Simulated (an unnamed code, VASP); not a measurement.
**Two plane-wave programs on Cs3SiPt**

```
Cs Si Pt
1.0
     5.20929    0.00000    0.00000
     0.00000    5.20929    0.00000
     0.00000    0.00000    6.59160
Cs Si Pt
3 1 1
Direct
  0.50000 0.50000 0.10590
  0.00000 0.50000 0.50000
  0.50000 0.00000 0.50000
  0.50000 0.50000 0.66200
  0.00000 0.00000 0.00000
```

Change from the starting cell: species swapped into the NdBPt3 type (P4mm, No. 99).

Alike in both runs: task relaxation of cell and atoms; functional PBE; k mesh 4 × 4 × 4; occupations gaussian, width 0.1 eV; no spin polarisation.

|  | VASP | unnamed code |
| --- | --- | --- |
| version | VASP 6.6.1 | unnamed code |
| potentials or method | VASP PAW PBE potentials, release 64 (Cs_sv, Si, Pt), cutoff 600 eV | scalar-relativistic, plane waves, PAW |
| valence electrons in the cell | 41 | 49 |

|  | VASP | unnamed code | unnamed code less VASP |
| --- | --- | --- | --- |
| gap on the k mesh at the Fermi level, each at its own relaxed structure (eV) | none | none | - |
| relaxed volume (Å³/atom) | 62.16 | 61.87 | -0.282 |
| relaxed length of the cell vector where the two differ most in proportion (Å) | 6.341 | 6.322 | -0.0191 |

A gap of «none» marks a metal or a gap that the smearing closes. VASP's potentials hold 41 valence electrons a cell and the unnamed code's 49, so a difference there can come from the potentials and not from the codes.

Spin-orbit coupling is off throughout. Noted on VASP's run: the volume moved by over 15 %.

How long it took:

|  | VASP | unnamed code |
| --- | --- | --- |
| wall time | not given | 198 s |
| run on | 1 core | 1 thread |
| processor | Intel Xeon 6975P-C (Granite Rapids) | Arm Neoverse V2 |
| launch command | `mpirun -np 1 vasp_std > vasp.out` | `dft run input.yaml --threads 1 --pin off --max-ram 2560MiB --backend cpu --events-out ev --progress --plain --runs-dir out` |

Each time is that of a single run on a shared host, so it is rough. The unnamed code's time covers its whole relaxation, of 18 steps. The unnamed code was a development build.
